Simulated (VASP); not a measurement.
# BiP (zincblende type) (F-43m) in VASP: a series of runs, part 2 of 2

VASP 6.6.1. Earlier steps stand in the parts before.

## Step 4: Single point, PBEsol (24.95 Å³/atom)

This run uses another cell than the first one, of 24.95 Å³/atom.

Input file INCAR:

```
SYSTEM = BiP
  PREC = Accurate
  ENCUT = 500
  EDIFF = 1E-6
  ISMEAR = -1
  SIGMA = 0.05
  LREAL = .FALSE.
  LASPH = .TRUE.
  NELM = 120
  ALGO = Normal
  ISIF = 2
  LWAVE = .FALSE.
  LCHARG = .FALSE.
  GGA = PS
  NBANDS = 17
  GGA_COMPAT = .FALSE.
```

Input file KPOINTS:

```
regular mesh
0
G
  11 11 11
  0 0 0
```

Input file POSCAR:

```
BiP
1.0
    0.0000000000      2.9222175069      2.9222175069
    2.9222175069      0.0000000000      2.9222175069
    2.9222175069      2.9222175069      0.0000000000
Bi P
1 1
Direct
    0.0000000000      0.0000000000      0.0000000000
    0.2500000000      0.2500000000      0.2500000000
```

Launch:

```sh
> cat potpaw_PBE.64/Bi_d/POTCAR potpaw_PBE.64/P/POTCAR > POTCAR
> mpirun -np 1 vasp_std > vasp.out
```

It took 26 s on 1 thread of Intel Xeon 8481C, shared host; peak memory 0.19 GiB.

It converged, with:

| Item | Value |
| --- | --- |
| Free energy | -8.3803 eV |
| Pressure | 21.9 GPa |
| Band gap on the k mesh | zero (bands 10 and 11 overlap by 1.43 eV) |

Levels at points of the mesh, in eV from the Fermi level:
```csv
k point,band 6,band 7,band 8,band 9,band 10,band 11,band 12,band 13,band 14,band 15
"(0.00, 0.00, 0.00)",-15.29,-4.44,-2.30,-2.30,-2.30,0.69,0.69,0.69,4.31,7.48
```

Caveat: the cell stands under pressure; the PAW data sets were made with another functional, which shifts forces and pressure a little; spin-orbit coupling is left out, which moves the levels of the heavy elements.

## Step 5: Single point, PBEsol (17.07 Å³/atom)

This run uses another cell than the first one, of 17.07 Å³/atom.

Input file INCAR:

```
SYSTEM = BiP
PREC = Accurate
ENCUT = 500
EDIFF = 1E-6
ISMEAR = -1
SIGMA = 0.05
LREAL = .FALSE.
LASPH = .TRUE.
NELM = 120
ALGO = Normal
ISIF = 2
LWAVE = .FALSE.
LCHARG = .FALSE.
GGA = PS
NBANDS = 17
GGA_COMPAT = .FALSE.
```

Input file KPOINTS:

```
Automatic mesh
0
G
  11 11 11
  0 0 0
```

Input file POSCAR:

```
BiP
1.0
    0.0000000000      2.5749914344      2.5749914344
    2.5749914344      0.0000000000      2.5749914344
    2.5749914344      2.5749914344      0.0000000000
Bi P
1 1
Direct
    0.0000000000      0.0000000000      0.0000000000
    0.2500000000      0.2500000000      0.2500000000
```

Potentials or basis: VASP PAW PBE potentials, release 64 (Bi_d, P).

Launch:

```sh
> cat potpaw_PBE.64/Bi_d/POTCAR potpaw_PBE.64/P/POTCAR > POTCAR
> mpirun -np 1 vasp_std > vasp.out
```

OUTCAR:

```text
SYSTEM = BiP
   PREC = Accurate
   ENCUT = 500
   EDIFF = 1E-6
   ISMEAR = -1
   LREAL = .FALSE.
   LASPH = .TRUE.
   NELM = 120
   ISIF = 2
   GGA = PS

 ion  position               nearest neighbor table
   1  0.000  0.000  0.000-   2 2.23   2 2.23   2 2.23   2 2.23
   2  0.250  0.250  0.250-   1 2.23   1 2.23   1 2.23   1 2.23

  LATTYP: Found a face centered cubic cell.
 ALAT       =     5.1499828688

  Lattice vectors:

 A1 = (   0.0000000000,   2.5749914344,   2.5749914344)
 A2 = (   2.5749914344,   0.0000000000,   2.5749914344)
 A3 = (   2.5749914344,   2.5749914344,   0.0000000000)

Analysis of symmetry for initial positions (statically):
=====================================================================
 Subroutine PRICEL returns:
 Original cell was already a primitive cell.

 Routine SETGRP: Setting up the symmetry group for a
 face centered cubic supercell.

 Subroutine GETGRP returns: Found 24 space group operations
 (whereof 24 operations were pure point group operations)
 out of a pool of 48 trial point group operations.

The static configuration has the point symmetry T_d .
[... 157 lines left out ...]

  energy without entropy =       -2.97544259  energy(sigma->0) =       -2.97780339

 E-fermi :  13.4697     XC(G=0): -11.9493

 val. band max:       13.4445496582   @ k =  -0.2727   0.2727   0.0909
 cond. band min:      13.5744305491   @ k =   0.2727   0.1818   0.0909
 fundamental gap:      0.1298808910
 Fermi energy:        13.4696787849

 k-point     1 :       0.0000    0.0000    0.0000
  band No.  band energies     occupation
      1     -11.5011      2.00000
      2     -11.5011      2.00000
      3     -11.5011      2.00000
      4     -11.1671      2.00000
      5     -11.1671      2.00000
      6      -6.0457      2.00000
[... 457 lines left out ...]
      4     -11.1773      2.00000
      5     -11.1478      2.00000
      6      -4.5721      2.00000
[... 9 lines left out ...]
     16      22.0958      0.00000
     17      22.9551      0.00000

 [... further k-points ...]

------------------------ aborting loop because EDIFF is reached ----------------------------------------

  FORCE on cell =-STRESS in cart. coord.  units (eV):
  Direction    XX          YY          ZZ          XY          YZ          ZX
  --------------------------------------------------------------------------------------
  -------------------------------------------------------------------------------------
  Total       23.3162799     23.3162799     23.3162799     -0.0000000     -0.0000000     -0.0000000
  in kB     1093.9878068   1093.9878068   1093.9878068     -0.0000000     -0.0000000     -0.0000000
  external PRESSURE =    1093.9878068 kB  Pullay stress =       0.0000000 kB

 VOLUME and BASIS-vectors are now :
 -----------------------------------------------------------------------------
  energy-cutoff  :      500.00
  volume of cell :       34.15
      direct lattice vectors                 reciprocal lattice vectors
     0.000000000  2.574991434  2.574991434    -0.194175403  0.194175403  0.194175403
     2.574991434  0.000000000  2.574991434     0.194175403 -0.194175403  0.194175403
     2.574991434  2.574991434  0.000000000     0.194175403  0.194175403 -0.194175403

 POSITION                                       TOTAL-FORCE (eV/Angst)
 -----------------------------------------------------------------------------------
      0.00000      0.00000      0.00000        -0.000000     -0.000000     -0.000000
      1.28750      1.28750      1.28750         0.000000      0.000000      0.000000
 -----------------------------------------------------------------------------------
    total drift:                               -0.000001     -0.000001     -0.000001

  FREE ENERGIE OF THE ION-ELECTRON SYSTEM (eV)
  ---------------------------------------------------
  free  energy   TOTEN  =        -2.9801641822 eV

  energy  without entropy=       -2.9754425906  energy(sigma->0) =       -2.97780339
```

It took 33 s on 1 thread of AMD EPYC (Zen 3), shared host; peak memory 0.14 GiB.

Results:

| Item | Value |
| --- | --- |
| Free energy | -2.9802 eV |
| Pressure | 109.4 GPa |
| Band gap on the k mesh | zero (bands 10 and 11 overlap by 2.51 eV) |

Levels at points of the mesh, in eV from the Fermi level:
| k point | band 6 | band 7 | band 8 | band 9 | band 10 | band 11 | band 12 | band 13 | band 14 | band 15 |
| --- | --- | --- | --- | --- | --- | --- | --- | --- | --- | --- |
| (0.00, 0.00, 0.00) | -19.52 | -2.98 | -2.98 | -2.98 | -1.94 | -0.10 | -0.10 | -0.10 | 4.75 | 7.50 |

Caveat: the cell stands under pressure; the PAW data sets were made with another functional, which shifts forces and pressure a little; spin-orbit coupling is left out, which moves the levels of the heavy elements.

## Step 6: Summary

```tsv
cell	gap on the mesh (eV)	pressure (GPa)
a = 4.529 Å, angles 60.0°, 2 atoms	none	0.0
a = 4.273 Å, angles 60.0°, 2 atoms	none	11.4
a = 4.133 Å, angles 60.0°, 2 atoms	none	21.9
a = 3.642 Å, angles 60.0°, 2 atoms	none	109.4
```

Alike in all rows: task single point; level PBEsol; potentials or basis VASP PAW PBE potentials, release 64 (Bi_d, P); no spin polarisation; k mesh 11 × 11 × 11; cutoff (eV) 500; smearing fermi-dirac 0.05 eV.

Caveats: the PAW data sets were made with another functional, which shifts forces and pressure a little; spin-orbit coupling is left out, which moves the levels of the heavy elements; the cell stands under pressure (at least some runs).

Total energies depend on the potentials used, so only differences within one code and one set of settings carry meaning.

The gap in the log of VASP goes by the Fermi energy; the results here count the filled bands.